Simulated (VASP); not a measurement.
# Ti3Si8Mo (P4/mmm) in VASP: further runs

Ti3Si8Mo is run at these levels: PBE; tasks: single point, relaxation of cell and atoms.

Everything below comes from runs of VASP 6.6.1. Logs are shortened: lines on timing, memory, paths and dates and some standing lists are left out, and cuts for length are marked.

**1. The cell of the first run**

It takes space group P4/mmm (No. 123, tetragonal). Conventional cell: a = 4.540 Å, b = 4.540 Å, c = 8.201 Å, α = 90.00°, β = 90.00°, γ = 90.00°. Ti (site symmetry mmm) has 10 Si at 2.66 to 2.74 Å and 4 Ti at 3.21 Å within 3.5 Å. Ti (site symmetry 4/mmm) has 10 Si at 2.59 to 2.65 Å and 4 Mo at 3.21 Å within 3.4 Å. Within 3.4 Å of Si (site symmetry 2mm) lie 9 Si at 2.58 to 3.21 Å and 3 Ti at 2.65 to 2.74 Å and 2 Mo at 2.65 Å. Si (site symmetry 4mm) has 9 Si at 2.64 to 3.21 Å and 4 Ti at 2.66 Å and 1 Mo at 2.71 Å within 3.5 Å. Si (site symmetry 4mm) has 9 Si at 2.58 to 3.21 Å and 5 Ti at 2.59 to 2.73 Å within 3.4 Å. Within 3.5 Å of Mo (site symmetry 4/mmm) lie 10 Si at 2.65 to 2.71 Å and 4 Ti at 3.21 Å.

**2. Single point, PBE**

INCAR

```
SYSTEM = Ti3Si8Mo
PREC     = Accurate       ! precision mode
ENCUT    = 500            ! plane-wave cutoff, eV
EDIFF    = 1E-6           ! SCF threshold, eV
ISMEAR   = 0              ! smearing method
SIGMA    = 0.1            ! smearing width, eV
LREAL    = .False.        ! projectors in reciprocal space
LASPH    = .True.         ! aspherical terms in the spheres
NELM     = 120            ! most SCF steps
ALGO     = Normal         ! electronic algorithm
ISIF     = 2              ! what is computed and relaxed
LWAVE    = .False.        ! write WAVECAR
LCHARG   = .True.         ! write CHGCAR
GGA      = PE             ! functional
LELF     = .True.         ! ELF
LVHAR    = .True.       
NBANDS   = 53             ! bands
GGA_COMPAT= .False.
```

KPOINTS

```
regular mesh
0
Gamma
  4 4 2
  0 0 0
```

POSCAR

```
Ti3Si8Mo
1.0
    4.5400782685      0.0000000000      0.0000000000
    0.0000000000      4.5400782685      0.0000000000
    0.0000000000      0.0000000000      8.2008263392
Ti Si Mo
3 8 1
Direct
    0.0000000000      0.5000000000      0.0000000000
    0.5000000000      0.5000000000      0.5000000000
    0.5000000000      0.0000000000      0.0000000000
    0.0000000000      0.5000000000      0.6659581972
    0.0000000000      0.0000000000      0.1698776783
    0.5000000000      0.5000000000      0.1838957648
    0.5000000000      0.0000000000      0.6659581972
    0.0000000000      0.5000000000      0.3340418028
    0.0000000000      0.0000000000      0.8301223217
    0.5000000000      0.5000000000      0.8161042352
    0.5000000000      0.0000000000      0.3340418028
    0.0000000000      0.0000000000      0.5000000000
```

Potentials or basis: VASP PAW PBE potentials, release 64 (Ti_sv, Si, Mo_sv).

The run is started by

```console
$ cat potpaw_PBE.64/Ti_sv/POTCAR potpaw_PBE.64/Si/POTCAR potpaw_PBE.64/Mo_sv/POTCAR > POTCAR
$ mpirun -np 1 vasp_std > vasp.out
```

OUTCAR:

```text
SYSTEM = Ti3Si8Mo
   PREC = Accurate
   ENCUT = 500
   EDIFF = 1E-6
   ISMEAR = 0
   LREAL = .False.
   LASPH = .True.
   NELM = 120
   ISIF = 2
   GGA = PE

 ion  position               nearest neighbor table
   1  0.000  0.500  0.000-   5 2.66   9 2.66   5 2.66   9 2.66   6 2.73  10 2.73   6 2.73  10 2.73
                             4 2.74   8 2.74
   2  0.500  0.500  0.500-   6 2.59  10 2.59   7 2.65   8 2.65   4 2.65  11 2.65   7 2.65  11 2.65
                             4 2.65   8 2.65
   3  0.500  0.000  0.000-   5 2.66   9 2.66   5 2.66   9 2.66   6 2.73  10 2.73   6 2.73  10 2.73
                             7 2.74  11 2.74
   4  0.000  0.500  0.666-  10 2.58  10 2.58   9 2.64   9 2.64   2 2.65  12 2.65   2 2.65  12 2.65
                             8 2.72   1 2.74
   5  0.000  0.000  0.170-   8 2.64  11 2.64   8 2.64  11 2.64   1 2.66   1 2.66   3 2.66   3 2.66
                            12 2.71   9 2.79
   6  0.500  0.500  0.184-   8 2.58  11 2.58  11 2.58   8 2.58   2 2.59   3 2.73   1 2.73   1 2.73
                             3 2.73  10 3.02
   7  0.500  0.000  0.666-  10 2.58  10 2.58   9 2.64   9 2.64   2 2.65   2 2.65  12 2.65  12 2.65
                            11 2.72   3 2.74
   8  0.000  0.500  0.334-   6 2.58   6 2.58   5 2.64   5 2.64   2 2.65  12 2.65   2 2.65  12 2.65
                             4 2.72   1 2.74
   9  0.000  0.000  0.830-   4 2.64   7 2.64   4 2.64   7 2.64   1 2.66   1 2.66   3 2.66   3 2.66
                            12 2.71   5 2.79
  10  0.500  0.500  0.816-   4 2.58   7 2.58   7 2.58   4 2.58   2 2.59   3 2.73   1 2.73   1 2.73
                             3 2.73   6 3.02
  11  0.500  0.000  0.334-   6 2.58   6 2.58   5 2.64   5 2.64   2 2.65   2 2.65  12 2.65  12 2.65
                             7 2.72   3 2.74
  12  0.000  0.000  0.500-   4 2.65   7 2.65   8 2.65  11 2.65   4 2.65   8 2.65   7 2.65  11 2.65
                             9 2.71   5 2.71

  LATTYP: Found a simple tetragonal cell.
 ALAT       =     4.5400782685
 C/A-ratio  =     1.8063182734

  Lattice vectors:

 A1 = (   4.5400782685,   0.0000000000,   0.0000000000)
 A2 = (   0.0000000000,   4.5400782685,   0.0000000000)
 A3 = (   0.0000000000,   0.0000000000,   8.2008263392)

Analysis of symmetry for initial positions (statically):
=====================================================================
 Subroutine PRICEL returns:
 Original cell was already a primitive cell.

 Routine SETGRP: Setting up the symmetry group for a
 simple tetragonal supercell.

 Subroutine GETGRP returns: Found 16 space group operations
 (whereof 16 operations were pure point group operations)
 out of a pool of 16 trial point group operations.

The static configuration has the point symmetry D_4h.

Analysis of symmetry for dynamics (positions and initial velocities):
=====================================================================
 Subroutine PRICEL returns:
 Original cell was already a primitive cell.

 Routine SETGRP: Setting up the symmetry group for a
 simple tetragonal supercell.

 Subroutine GETGRP returns: Found 16 space group operations
 (whereof 16 operations were pure point group operations)
 out of a pool of 16 trial point group operations.

The dynamic configuration has the point symmetry D_4h.

 Subroutine INISYM returns: Found 16 space group operations
 (whereof 16 operations are pure point group operations),
 and found     1 'primitive' translations

----------------------------------------------------------------------------------------

                                     Primitive cell

  volume of cell :     169.0380

  direct lattice vectors                    reciprocal lattice vectors
     4.540078269  0.000000000  0.000000000     0.220260520  0.000000000  0.000000000
     0.000000000  4.540078269  0.000000000     0.000000000  0.220260520  0.000000000
     0.000000000  0.000000000  8.200826339     0.000000000  0.000000000  0.121938931

  length of vectors
     4.540078269  4.540078269  8.200826339     0.220260520  0.220260520  0.121938931

  position of ions in fractional coordinates (direct lattice)
     0.000000000  0.500000000  0.000000000
     0.500000000  0.500000000  0.500000000
     0.500000000  0.000000000  0.000000000
     0.000000000  0.500000000  0.665958197
     0.000000000  0.000000000  0.169877678
     0.500000000  0.500000000  0.183895765
     0.500000000  0.000000000  0.665958197
     0.000000000  0.500000000  0.334041803
     0.000000000  0.000000000  0.830122322
     0.500000000  0.500000000  0.816104235
     0.500000000  0.000000000  0.334041803
     0.000000000  0.000000000  0.500000000

  ion indices of the primitive-cell ions
   primitive index   ion index
                 1           1
                 2           2
                 3           3
                 4           4
                 5           5
                 6           6
                 7           7
                 8           8
                 9           9
                10          10
                11          11
                12          12

----------------------------------------------------------------------------------------

 KPOINTS: regular mesh

Automatic generation of k-mesh.
 Grid dimensions read from file:
 generate k-points for:    4    4    2

 Generating k-lattice:

  Cartesian coordinates                     Fractional coordinates (reciprocal lattice)
     0.055065130  0.000000000  0.000000000     0.250000000  0.000000000  0.000000000
     0.000000000  0.055065130  0.000000000     0.000000000  0.250000000  0.000000000
     0.000000000  0.000000000  0.060969466     0.000000000  0.000000000  0.500000000

  Length of vectors
     0.055065130  0.055065130  0.060969466

  Shift w.r.t. Gamma in fractional coordinates (k-lattice)
     0.000000000  0.000000000  0.000000000

 Subroutine IBZKPT returns following result:
 ===========================================

 Found     12 irreducible k-points:

 Following reciprocal coordinates:
            Coordinates               Weight
  0.000000  0.000000  0.000000      1.000000
  0.250000  0.000000  0.000000      4.000000
  0.500000  0.000000  0.000000      2.000000
  0.250000  0.250000  0.000000      4.000000
  0.500000  0.250000  0.000000      4.000000
  0.500000  0.500000  0.000000      1.000000
  0.000000  0.000000  0.500000      1.000000
  0.250000  0.000000  0.500000      4.000000
  0.500000  0.000000  0.500000      2.000000
  0.250000  0.250000  0.500000      4.000000
  0.500000  0.250000  0.500000      4.000000
  0.500000  0.500000  0.500000      1.000000
   k-points           NKPTS =     12   k-points in BZ     NKDIM =     12   number of bands    NBANDS=     53
   number of dos      NEDOS =    301   number of ions     NIONS =     12
   total plane-waves  NPLWV =  77760
   dimension x,y,z NGX =    36 NGY =   36 NGZ =   60
   dimension x,y,z NGXF=    72 NGYF=   72 NGZF=  120
   ions per type =               3   8   1
   NGX,Y,Z   is equivalent  to a cutoff of  13.18, 13.18, 12.16 a.u.
   NGXF,Y,Z  is equivalent  to a cutoff of  26.36, 26.36, 24.33 a.u.
 SYSTEM =  Ti3Si8Mo
   PREC   = accura    normal or accurate (medium, high low for compatibility)
   ISTART =      0    job   : 0-new  1-cont  2-samecut
   ICHARG =      2    charge: 1-file 2-atom 10-const
   ISPIN  =      1    spin polarized calculation?
   LNONCOLLINEAR =      F non collinear calculations
   LSORBIT =      F    spin-orbit coupling
   LASPH  =      T    aspherical Exc in radial PAW
   ENCUT  =  500.0 eV  36.75 Ry    6.06 a.u.   8.28  8.28 14.95*2*pi/ulx,y,z
   NELM   =    120;   NELMIN=  2; NELMDL= -5     # of ELM steps
   EDIFF  = 0.1E-05   stopping-criterion for ELM
   LREAL  =      F    real-space projection
   EDIFFG = 0.1E-04   stopping-criterion for IOM
   NSW    =      0    number of steps for IOM
   IBRION =     -1    ionic relax: 0-MD 1-quasi-New 2-CG
   NFREE  =      0    steps in history (QN), initial steepest desc. (CG)
   ISIF   =      2    stress and relaxation
   ISYM   =      2    0-nonsym 1-usesym 2-fastsym
   POTIM  = 0.5000    time-step for ionic-motion
   TEBEG  =    0.0;   TEEND  =   0.0 temperature during run
   PSTRESS=    0.0 pullay stress
   NELECT =      82.0000    total number of electrons
   NUPDOWN=      -1.0000    fix difference up-down
   EMIN   =  10.00;   EMAX   =-10.00  energy-range for DOS
   EFERMI =   0.00;   METHOD = LEGACY
   ISMEAR =     0;   SIGMA  =   0.10  broadening in eV -4-tet -1-fermi 0-gaus
   EFERMI_NEDOS =   21; number of points for ismear=-14 and -15
   IALGO  =     38    algorithm
   IMIX   =      4    mixing-type and parameters
     AMIX     =   0.40;   BMIX     =  1.00
     AMIX_MAG =   1.60;   BMIX_MAG =  1.00
  volume/ion in A,a.u.               =      14.09        95.06
  Fermi-wavevector in a.u.,A,eV,Ry     =   1.286327  2.430805 22.512701  1.654637
  Thomas-Fermi vector in A             =   2.418408
   LORBIT       =      0    0 simple, 1 ext, 2 COOP (PROOUT), +10 PAW based schemes
   GGA     = PE    functional components
   LHFCALC =     F    Hartree Fock is set to
   AEXX    =    0.0000 exact exchange contribution
   IVDW    =     0    specifies the selected vdW correction
   LEPSILON=     F    determine dielectric tensor
   LRPA    =     F    only Hartree local field effects (RPA)
 non-spin polarized calculation
 Gauss-broadening in eV      SIGMA  =   0.10
  energy-cutoff  :      500.00
  volume of cell :      169.04
 maximum number of plane-waves:      4316
 NGX is ok and might be reduce to    36
   NGX = 17   NGY = 17   NGZ = 29

 number of electron      82.0000019 magnetization

 Free energy of the ion-electron system (eV)
  ---------------------------------------------------
  ext. energy  EPLUGINS =         0.00000000
  ---------------------------------------------------
  free energy    TOTEN  =       -82.82754916 eV

  energy without entropy =      -82.79855807  energy(sigma->0) =      -82.81305362

 E-fermi :  10.1614     XC(G=0): -11.8355

 val. band max:       10.1356133240   @ k =   0.5000   0.5000   0.5000
 cond. band min:      10.1883213200   @ k =   0.5000   0.2500   0.0000
 fundamental gap:      0.0527079961
 Fermi energy:        10.1613832165

 k-point     1 :       0.0000    0.0000    0.0000
  band No.  band energies     occupation
      1     -50.2228      2.00000
      2     -46.0962      2.00000
      3     -46.0702      2.00000
      4     -45.8191      2.00000
      5     -24.3965      2.00000
      6     -24.3490      2.00000
[... 45 lines left out ...]
     52      13.5859      0.00000
     53      13.7234      0.00000

 k-point     2 :       0.2500    0.0000    0.0000
  band No.  band energies     occupation
      1     -50.2227      2.00000
      2     -46.0923      2.00000
      3     -46.0739      2.00000
      4     -45.8191      2.00000
      5     -24.3960      2.00000
      6     -24.3511      2.00000
[... 45 lines left out ...]
     52      13.5754      0.00000
     53      13.7037      0.00000
[... 502 lines left out ...]
     52      13.2172      0.00000
     53      14.1551      0.00000

 k-point    12 :       0.5000    0.5000    0.5000
  band No.  band energies     occupation
      1     -50.2225      2.00000
      2     -46.0830      2.00000
      3     -46.0830      2.00000
      4     -45.8189      2.00000
      5     -24.3947      2.00000
      6     -24.3575      2.00000
[... 45 lines left out ...]
     52      13.9757      0.00000
     53      14.2137      0.00000

------------------------ aborting loop because EDIFF is reached ----------------------------------------

  FORCE on cell =-STRESS in cart. coord.  units (eV):
  Direction    XX          YY          ZZ          XY          YZ          ZX
  --------------------------------------------------------------------------------------
  -------------------------------------------------------------------------------------
  Total        0.0685805      0.0685805      0.3468681      0.0000000      0.0000000      0.0000000
  in kB        0.6500201      0.6500201      3.2876879      0.0000000      0.0000000      0.0000000
  external PRESSURE =       1.5292427 kB  Pullay stress =       0.0000000 kB

 VOLUME and BASIS-vectors are now :
 -----------------------------------------------------------------------------
  energy-cutoff  :      500.00
  volume of cell :      169.04
      direct lattice vectors                 reciprocal lattice vectors
     4.540078269  0.000000000  0.000000000     0.220260520  0.000000000  0.000000000
     0.000000000  4.540078269  0.000000000     0.000000000  0.220260520  0.000000000
     0.000000000  0.000000000  8.200826339     0.000000000  0.000000000  0.121938931

 POSITION                                       TOTAL-FORCE (eV/Angst)
 -----------------------------------------------------------------------------------
      0.00000      2.27004      0.00000        -0.000000      0.000000      0.000000
      2.27004      2.27004      4.10041        -0.000000      0.000000      0.000000
      2.27004      0.00000      0.00000        -0.000000      0.000000      0.000000
      0.00000      2.27004      5.46141         0.000000      0.000000     -0.002304
      0.00000      0.00000      1.39314        -0.000000     -0.000000     -0.006605
      2.27004      2.27004      1.50810         0.000000     -0.000000      0.000315
      2.27004      0.00000      5.46141        -0.000000      0.000000     -0.002304
      0.00000      2.27004      2.73942         0.000000      0.000000      0.002304
      0.00000      0.00000      6.80769        -0.000000     -0.000000      0.006605
      2.27004      2.27004      6.69273        -0.000000      0.000000     -0.000315
      2.27004      0.00000      2.73942        -0.000000      0.000000      0.002304
      0.00000      0.00000      4.10041        -0.000000      0.000000      0.000000
 -----------------------------------------------------------------------------------
    total drift:                                0.000000      0.000000     -0.000000

  FREE ENERGIE OF THE ION-ELECTRON SYSTEM (eV)
  ---------------------------------------------------
  free  energy   TOTEN  =       -82.8275491634 eV

  energy  without entropy=      -82.7985580680  energy(sigma->0) =      -82.81305362
```

Wall time 2.8 min (1 thread of Intel Xeon 8259CL, shared host); peak memory 0.3 GiB.

What came out:

| Quantity | Value |
| --- | --- |
| Free energy | -82.8275 eV |
| Pressure | 0.2 GPa |
| Largest force | 0.007 eV/Å |
| Band gap on the k mesh | zero (bands 41 and 42 overlap by 1.33 eV) |

Forces on the atoms (eV/Å):
```
Ti   0.000  0.000  0.000
Ti   0.000  0.000  0.000
Ti   0.000  0.000  0.000
Si   0.000  0.000 -0.002
Si   0.000  0.000 -0.007
Si   0.000  0.000  0.000
Si   0.000  0.000 -0.002
Si   0.000  0.000  0.002
Si   0.000  0.000  0.007
Si   0.000  0.000  0.000
Si   0.000  0.000  0.002
Mo   0.000  0.000  0.000
```

Caveat: the k points lie up to 0.38 Å⁻¹ apart, too coarse for converged energies and pressures of a metal.

(Part 1 of 3 ends here.)
